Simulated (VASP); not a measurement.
Input of a VASP 6.6.1 run:

INCAR

```
  PREC = Accurate
  ENCUT = 600
  EDIFF = 1E-6
  ISMEAR = 0
  SIGMA = 0.1
  LREAL = F
  LASPH = T
  NELM = 120
  ALGO = Normal
  ISIF = 2
  LWAVE = F
  LCHARG = F
  GGA = PE
  NBANDS = 30
  GGA_COMPAT = F
```

Contents of KPOINTS:

```
Automatic mesh
0
Gamma
  12 12 6
```

File POSCAR:

```
FeSi3
1.0
    4.0836154563      0.0000000000      0.0000000000
   -2.0418077282      3.5365147244      0.0000000000
    0.0000000000      0.0000000000      7.1552515140
Fe Si
2 6
Direct
    0.3333333333      0.6666666667      0.2500000000
    0.6666666667      0.3333333333      0.7500000000
    0.0000000000      0.0000000000      0.2500000000
    0.0000000000      0.0000000000      0.7500000000
    0.3333333333      0.6666666667      0.5786194232
    0.6666666667      0.3333333333      0.0786194232
    0.3333333333      0.6666666667      0.9213805768
    0.6666666667      0.3333333333      0.4213805768
```

Potentials or basis: VASP PAW PBE potentials, release 64 (Fe, Si).

Command:

```console
$ cat potpaw_PBE.64/Fe/POTCAR potpaw_PBE.64/Si/POTCAR > POTCAR
$ mpirun -np 1 vasp_std > vasp.out
```

(1) What does it give for the pressure?

(2) Predict the band gap on the k mesh.

Results:

(1) 0.0 GPa.

(2) zero (bands 20 and 21 overlap by 1.88 eV).

Caveat: the run has no spin polarisation.

Timing: the PBE single point behind this (8 atoms in its input) took 8.7 min of wall time on one MPI rank of Intel Xeon 8259CL. The host was shared with other jobs, which can slow a run.
